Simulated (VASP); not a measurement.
# Ta2N (P-31m) in VASP: notebook

The runs below take Ta2N through single point, with PBEsol.

Program: VASP 6.6.1. These are calculated values, not measurements. Logs are shortened: lines on timing, memory, paths and dates and some standing lists are left out, and cuts for length are marked.

### 1 The cell of the first run

It takes space group P-31m (No. 162, trigonal). The conventional cell has a = 5.297 Å, b = 5.297 Å, c = 4.939 Å, α = 90.00°, β = 90.00°, γ = 120.00°. Ta (site symmetry m) has 3 N at 2.15 to 2.16 Å within 2.8 Å. N (site symmetry 32) has 6 Ta at 2.16 Å within 2.9 Å. N (site symmetry -3m) has 6 Ta at 2.15 Å within 2.8 Å.

### 2 Single point, PBEsol

Contents of INCAR:

```
SYSTEM = Ta2N
  PREC = Accurate
  ENCUT = 520
  EDIFF = 1E-7
  ISMEAR = 0
  SIGMA = 0.1
  LREAL = .FALSE.
  LASPH = .TRUE.
  NELM = 60
  ALGO = Normal
  ISIF = 2
  LWAVE = .FALSE.
  LCHARG = .TRUE.
  GGA = PS
  LELF = .TRUE.
  LVHAR = .TRUE.
  NBANDS = 50
```

Contents of KPOINTS:

```
regular mesh
0
G
  6 6 4
  0 0 0
```

Contents of POSCAR:

```
Ta2N
1.0
    5.2965720500      0.0000000000      0.0000000000
   -2.6482860300      4.5869659500      0.0000000000
    0.0000000000      0.0000000000      4.9391825700
Ta N
6 3
Direct
    0.6663616800      0.6663616800      0.7536182600
    0.0000000000      0.3336383200      0.7536182600
    0.3336383200      0.0000000000      0.7536182600
    0.3336383200      0.3336383200      0.2463817400
    0.0000000000      0.6663616800      0.2463817400
    0.6663616800      0.0000000000      0.2463817400
    0.6666666700      0.3333333300      0.5000000000
    0.3333333300      0.6666666700      0.5000000000
    0.0000000000      0.0000000000      0.0000000000
```

Potentials or basis: VASP PAW PBE potentials, release 64 (Ta_pv, N).

On the command line:

```
cat potpaw_PBE.64/Ta_pv/POTCAR potpaw_PBE.64/N/POTCAR > POTCAR
mpirun -np 1 vasp_std > vasp.out
```

OUTCAR:

```text
SYSTEM = Ta2N
   PREC = Accurate
   ENCUT = 520
   EDIFF = 1E-7
   ISMEAR = 0
   LREAL = .FALSE.
   LASPH = .TRUE.
   NELM = 60
   ISIF = 2
   GGA = PS

 ion  position               nearest neighbor table
   1  0.666  0.666  0.754-   9 2.15   8 2.16   7 2.16   4 3.00   5 3.01   6 3.01   2 3.06   3 3.06
                             2 3.06   3 3.06   3 3.06   2 3.06   4 3.06   5 3.07   6 3.07
   2  0.000  0.334  0.754-   9 2.15   7 2.16   8 2.16   5 3.00   6 3.01   4 3.01   3 3.06   1 3.06
                             3 3.06   1 3.06   1 3.06   3 3.06   5 3.06   6 3.07   4 3.07
   3  0.334  0.000  0.754-   9 2.15   8 2.16   7 2.16   6 3.00   5 3.01   4 3.01   2 3.06   2 3.06
                             1 3.06   1 3.06   1 3.06   2 3.06   6 3.06   5 3.07   4 3.07
   4  0.334  0.334  0.246-   9 2.15   7 2.16   8 2.16   1 3.00   2 3.01   3 3.01   5 3.06   6 3.06
                             5 3.06   6 3.06   6 3.06   5 3.06   1 3.06   2 3.07   3 3.07
   5  0.000  0.666  0.246-   9 2.15   8 2.16   7 2.16   2 3.00   3 3.01   1 3.01   6 3.06   4 3.06
                             6 3.06   4 3.06   4 3.06   6 3.06   2 3.06   3 3.07   1 3.07
   6  0.666  0.000  0.246-   9 2.15   7 2.16   8 2.16   3 3.00   2 3.01   1 3.01   5 3.06   5 3.06
                             4 3.06   4 3.06   4 3.06   5 3.06   3 3.06   2 3.07   1 3.07
   7  0.667  0.333  0.500-   2 2.16   6 2.16   5 2.16   3 2.16   4 2.16   1 2.16
   8  0.333  0.667  0.500-   5 2.16   3 2.16   2 2.16   6 2.16   1 2.16   4 2.16
   9  0.000  0.000  0.000-   1 2.15   4 2.15   3 2.15   6 2.15   5 2.15   2 2.15

  LATTYP: Found a hexagonal cell.
 ALAT       =     5.2965720500
 C/A-ratio  =     0.9325243806

  Lattice vectors:

 A1 = (   5.2965720500,   0.0000000000,   0.0000000000)
 A2 = (  -2.6482860300,   4.5869659500,   0.0000000000)
 A3 = (   0.0000000000,   0.0000000000,   4.9391825700)

Analysis of symmetry for initial positions (statically):
=====================================================================
 Subroutine PRICEL returns:
 Original cell was already a primitive cell.

 Routine SETGRP: Setting up the symmetry group for a
 hexagonal supercell.

 Subroutine GETGRP returns: Found 12 space group operations
 (whereof 12 operations were pure point group operations)
 out of a pool of 24 trial point group operations.

The static configuration has the point symmetry D_3d.

Analysis of symmetry for dynamics (positions and initial velocities):
=====================================================================
 Subroutine PRICEL returns:
 Original cell was already a primitive cell.

 Routine SETGRP: Setting up the symmetry group for a
 hexagonal supercell.

 Subroutine GETGRP returns: Found 12 space group operations
 (whereof 12 operations were pure point group operations)
 out of a pool of 24 trial point group operations.

The dynamic configuration has the point symmetry D_3d.

 Subroutine INISYM returns: Found 12 space group operations
 (whereof 12 operations are pure point group operations),
 and found     1 'primitive' translations

----------------------------------------------------------------------------------------

                                     Primitive cell

  volume of cell :     119.9984

  direct lattice vectors                    reciprocal lattice vectors
     5.296572050  0.000000000  0.000000000     0.188801359  0.109004515  0.000000000
    -2.648286030  4.586965950  0.000000000     0.000000000  0.218009031  0.000000000
     0.000000000  0.000000000  4.939182570     0.000000000  0.000000000  0.202462652

  length of vectors
     5.296572050  5.296572054  4.939182570     0.218009031  0.218009031  0.202462652

  position of ions in fractional coordinates (direct lattice)
     0.666361680  0.666361680  0.753618260
     0.000000000  0.333638320  0.753618260
     0.333638320  0.000000000  0.753618260
     0.333638320  0.333638320  0.246381740
     0.000000000  0.666361680  0.246381740
     0.666361680  0.000000000  0.246381740
     0.666666670  0.333333330  0.500000000
     0.333333330  0.666666670  0.500000000
     0.000000000  0.000000000  0.000000000

  ion indices of the primitive-cell ions
   primitive index   ion index
                 1           1
                 2           2
                 3           3
                 4           4
                 5           5
                 6           6
                 7           7
                 8           8
                 9           9

----------------------------------------------------------------------------------------

 KPOINTS: regular mesh

Automatic generation of k-mesh.
 Grid dimensions read from file:
 generate k-points for:    6    6    4

 Generating k-lattice:

  Cartesian coordinates                     Fractional coordinates (reciprocal lattice)
     0.031466893  0.018167419  0.000000000     0.166666667  0.000000000  0.000000000
     0.000000000  0.036334838  0.000000000     0.000000000  0.166666667  0.000000000
     0.000000000  0.000000000  0.050615663     0.000000000  0.000000000  0.250000000

  Length of vectors
     0.036334838  0.036334838  0.050615663

  Shift w.r.t. Gamma in fractional coordinates (k-lattice)
     0.000000000  0.000000000  0.000000000

 Subroutine IBZKPT returns following result:
 ===========================================

 Found     24 irreducible k-points:

 Following reciprocal coordinates:
            Coordinates               Weight
  0.000000  0.000000  0.000000      1.000000
  0.166667  0.000000  0.000000      6.000000
  0.333333  0.000000  0.000000      6.000000
  0.500000  0.000000  0.000000      3.000000
  0.166667  0.166667  0.000000      6.000000
  0.333333  0.166667  0.000000     12.000000
[... 16 lines left out ...]
  0.333333  0.166667  0.500000     12.000000
  0.333333  0.333333  0.500000      2.000000
   k-points           NKPTS =     24   k-points in BZ     NKDIM =     24   number of bands    NBANDS=     50
   number of dos      NEDOS =    301   number of ions     NIONS =      9
   total plane-waves  NPLWV =  64000
   dimension x,y,z NGX =    40 NGY =   40 NGZ =   40
   dimension x,y,z NGXF=    80 NGYF=   80 NGZF=   80
   ions per type =               6   3
   NGX,Y,Z   is equivalent  to a cutoff of  12.55, 12.55, 13.46 a.u.
   NGXF,Y,Z  is equivalent  to a cutoff of  25.11, 25.11, 26.93 a.u.
 SYSTEM =  Ta2N
   PREC   = accura    normal or accurate (medium, high low for compatibility)
   ISTART =      0    job   : 0-new  1-cont  2-samecut
   ICHARG =      2    charge: 1-file 2-atom 10-const
   ISPIN  =      1    spin polarized calculation?
   LNONCOLLINEAR =      F non collinear calculations
   LSORBIT =      F    spin-orbit coupling
   LASPH  =      T    aspherical Exc in radial PAW
   ENCUT  =  520.0 eV  38.22 Ry    6.18 a.u.   9.85  9.85  9.18*2*pi/ulx,y,z
   NELM   =     60;   NELMIN=  2; NELMDL= -5     # of ELM steps
   EDIFF  = 0.1E-06   stopping-criterion for ELM
   LREAL  =      F    real-space projection
   EDIFFG = 0.1E-05   stopping-criterion for IOM
   NSW    =      0    number of steps for IOM
   IBRION =     -1    ionic relax: 0-MD 1-quasi-New 2-CG
   NFREE  =      0    steps in history (QN), initial steepest desc. (CG)
   ISIF   =      2    stress and relaxation
   ISYM   =      2    0-nonsym 1-usesym 2-fastsym
   POTIM  = 0.5000    time-step for ionic-motion
   TEBEG  =    0.0;   TEEND  =   0.0 temperature during run
   PSTRESS=    0.0 pullay stress
   NELECT =      81.0000    total number of electrons
   NUPDOWN=      -1.0000    fix difference up-down
   EMIN   =  10.00;   EMAX   =-10.00  energy-range for DOS
   EFERMI =   0.00;   METHOD = LEGACY
   ISMEAR =     0;   SIGMA  =   0.10  broadening in eV -4-tet -1-fermi 0-gaus
   EFERMI_NEDOS =   21; number of points for ismear=-14 and -15
   IALGO  =     38    algorithm
   IMIX   =      4    mixing-type and parameters
     AMIX     =   0.40;   BMIX     =  1.00
     AMIX_MAG =   1.60;   BMIX_MAG =  1.00
  volume/ion in A,a.u.               =      13.33        89.98
  Fermi-wavevector in a.u.,A,eV,Ry     =   1.436078  2.713794 28.059565  2.062320
  Thomas-Fermi vector in A             =   2.555306
   LORBIT       =      0    0 simple, 1 ext, 2 COOP (PROOUT), +10 PAW based schemes
   GGA     = PS    functional components
   LHFCALC =     F    Hartree Fock is set to
   AEXX    =    0.0000 exact exchange contribution
   IVDW    =     0    specifies the selected vdW correction
   LEPSILON=     F    determine dielectric tensor
   LRPA    =     F    only Hartree local field effects (RPA)
 non-spin polarized calculation
 Gauss-broadening in eV      SIGMA  =   0.10
  energy-cutoff  :      520.00
  volume of cell :      120.00
 maximum number of plane-waves:      3258
   NGX = 19   NGY = 19   NGZ = 19

 number of electron      81.0000001 magnetization

 Free energy of the ion-electron system (eV)
  ---------------------------------------------------
  ext. energy  EPLUGINS =         0.00000000
  ---------------------------------------------------
  free energy    TOTEN  =      -110.55657467 eV

  energy without entropy =     -110.54527267  energy(sigma->0) =     -110.55092367

 E-fermi :   7.2770     XC(G=0): -13.0837

 val. band max:        7.2697236242   @ k =   0.1667   0.1667   0.0000
 cond. band min:       7.2926743366   @ k =   0.1667   0.0000   0.5000
 fundamental gap:      0.0229507123
 Fermi energy:         7.2770309657

 k-point     1 :       0.0000    0.0000    0.0000
  band No.  band energies     occupation
      1     -28.3720      2.00000
      2     -27.9881      2.00000
      3     -27.8329      2.00000
      4     -27.8329      2.00000
      5     -27.8071      2.00000
      6     -27.8071      2.00000
[... 42 lines left out ...]
     49      10.2654      0.00000
     50      10.8857      0.00000
[... 1217 lines left out ...]
     49      10.2448      0.00000
     50      10.2456      0.00000

------------------------ aborting loop because EDIFF is reached ----------------------------------------

  FORCE on cell =-STRESS in cart. coord.  units (eV):
  Direction    XX          YY          ZZ          XY          YZ          ZX
  --------------------------------------------------------------------------------------
  -------------------------------------------------------------------------------------
  Total       -3.5012719     -3.5012719     -3.8326354      0.0000000     -0.0000000     -0.0000000
  in kB      -46.7477741    -46.7477741    -51.1720255      0.0000001     -0.0000000     -0.0000000
  external PRESSURE =     -48.2225245 kB  Pullay stress =       0.0000000 kB

 VOLUME and BASIS-vectors are now :
 -----------------------------------------------------------------------------
  energy-cutoff  :      520.00
  volume of cell :      120.00
      direct lattice vectors                 reciprocal lattice vectors
     5.296572050  0.000000000  0.000000000     0.188801359  0.109004515  0.000000000
    -2.648286030  4.586965950  0.000000000     0.000000000  0.218009031  0.000000000
     0.000000000  0.000000000  4.939182570     0.000000000  0.000000000  0.202462652

 POSITION                                       TOTAL-FORCE (eV/Angst)
 -----------------------------------------------------------------------------------
      1.76472      3.05658      3.72226         0.016520      0.028613     -0.089598
     -0.88357      1.53039      3.72226         0.016520     -0.028613     -0.089598
      1.76714      0.00000      3.72226        -0.033039      0.000000     -0.089598
      0.88357      1.53039      1.21692        -0.016520     -0.028613      0.089598
     -1.76472      3.05658      1.21692        -0.016520      0.028613      0.089598
      3.52943      0.00000      1.21692         0.033039     -0.000000      0.089598
      2.64829      1.52899      2.46959         0.000000      0.000000     -0.000000
     -0.00000      3.05798      2.46959         0.000000      0.000000     -0.000000
      0.00000      0.00000      0.00000         0.000000      0.000000     -0.000000
 -----------------------------------------------------------------------------------
    total drift:                                0.000000      0.000000     -0.000000

  FREE ENERGIE OF THE ION-ELECTRON SYSTEM (eV)
  ---------------------------------------------------
  free  energy   TOTEN  =      -110.5565746697 eV

  energy  without entropy=     -110.5452726742  energy(sigma->0) =     -110.55092367
```

Wall time 4.2 min (1 thread of Intel Xeon Platinum 8259CL at 2.50GHz (Skylake/Cascade Lake), shared host); peak memory 0.29 GiB.

What came out:

```yaml
Free_energy: -110.5566 eV
Pressure: -4.8 GPa
Largest_force: 0.095 eV/Å
Band_gap_on_the_k_mesh: zero (an odd number of electrons rules out a gap without spin polarisation)
```

Forces in eV/Å, atoms in the order of the input:
```
Ta   0.017  0.029 -0.090
Ta   0.017 -0.029 -0.090
Ta  -0.033  0.000 -0.090
Ta  -0.017 -0.029  0.090
Ta  -0.017  0.029  0.090
Ta   0.033  0.000  0.090
N    0.000  0.000  0.000
N    0.000  0.000  0.000
N    0.000  0.000  0.000
```

Stress tensor (GPa, compression positive):
```
-4.67  0.00  0.00
 0.00 -4.67  0.00
 0.00  0.00 -5.12
```

Caveat: the cell stands under tension; the PAW data sets were made with another functional, which shifts forces and pressure a little; spin-orbit coupling is left out, which moves the levels of the heavy elements.

[end of part 1 of 2]

The gap in the log of VASP goes by the Fermi energy; the results here count the filled bands.